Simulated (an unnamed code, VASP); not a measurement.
# Si2C3 in VASP and in the unnamed code

INCAR

```
ALGO = Normal
EDIFF = 1E-7
ENCUT = 520
GGA = PE
ISIF = 2
ISMEAR = 0
LASPH = True
LCHARG = False
LREAL = False
LWAVE = False
NBANDS = 31
NELM = 100
PREC = Accurate
SIGMA = 0.1
```

File KPOINTS:

```
k-points
0
Gamma
  6 6 1
```

The input POSCAR:

```
Si2C3
1.0
    2.6739808600      0.0000000000      0.0000000000
   -1.3369904300      2.3157353600      0.0000000000
    0.0000000000      0.0000000000     22.2325084500
Si C
4 6
Direct
    0.6666666700      0.3333333300      0.8000000000
    0.6666666700      0.3333333300      0.0000000000
    0.6666666700      0.3333333300      0.2000000000
    0.3333333300      0.6666666700      0.5000000000
    0.6666666700      0.3333333300      0.4000000000
    0.6666666700      0.3333333300      0.6000000000
    0.3333333300      0.6666666700      0.7000000000
    0.3333333300      0.6666666700      0.9000000000
    0.3333333300      0.6666666700      0.1000000000
    0.3333333300      0.6666666700      0.3000000000
```

Input for the unnamed code:

```yaml
crystal:
  lattice:
    - [2.67398086, 0.0, 0.0]
    - [-1.33699043, 2.31573536, 0.0]
    - [0.0, 0.0, 22.23250845]
  atoms:
    - { symbol: Si, position: [0.66666667, 0.33333333, 0.8] }
    - { symbol: Si, position: [0.66666667, 0.33333333, 0.0] }
    - { symbol: Si, position: [0.66666667, 0.33333333, 0.2] }
    - { symbol: Si, position: [0.33333333, 0.66666667, 0.5] }
    - { symbol: C, position: [0.66666667, 0.33333333, 0.4] }
    - { symbol: C, position: [0.66666667, 0.33333333, 0.6] }
    - { symbol: C, position: [0.33333333, 0.66666667, 0.7] }
    - { symbol: C, position: [0.33333333, 0.66666667, 0.9] }
    - { symbol: C, position: [0.33333333, 0.66666667, 0.1] }
    - { symbol: C, position: [0.33333333, 0.66666667, 0.3] }
basis:
  ecutwfc: 420
kpoints:
  mp_grid: { grid: [6, 6, 1] }
hamiltonian:
  xc: pbe
scf:
  occupations: { method: gaussian, width: 0.1 }
  lower_state_search: "off"
output:
  forces: true
  stress: true
  eigenvalues: true
```

Alike in both runs: task single point; functional PBE; k mesh 6 × 6 × 1; occupations gaussian, width 0.1 eV; no spin polarisation.

|  | VASP | unnamed code |
| --- | --- | --- |
| version | VASP 6.6.1 | unnamed code |
| potentials or method | VASP PAW PBE potentials, release 64 (Si, C) | scalar-relativistic, plane waves, PAW |
| plane-wave cutoff (eV) | 520 | 420 |
| valence electrons in the cell | 40 | 40 |

```tsv
	VASP	unnamed code	unnamed code less VASP
gap on the k mesh at the Fermi level (eV)	none	none	-
pressure (GPa)	-20.3	-20.3	-0.01
traceless stress, the component that is largest in VASP (GPa)	-4.22	-4.23	-0.002
rms of the force components (eV/Å)	0.156	0.156	-0.0001
```

Atom by atom the forces differ by 0.000 eV/Å (rms over components). A gap of «none» marks a metal or a gap that the smearing closes. The functional is the same, so the differences come from potentials, cutoffs and numerics.

The k mesh is coarse, so the values compare programs but aren't converged.

Cost of the runs:

- unnamed code: 3 s of wall time on 1 thread of an Intel Xeon at 2.7 GHz, started by `dft run input.yaml --threads 1 --pin off --max-ram 2560MiB --backend cpu --events-out ev --progress --plain --runs-dir out`.

Each time is that of a single run on a shared host, so it is rough. A time includes anything else that the run computed. The unnamed code was a development build. These times show the scale of the cost.
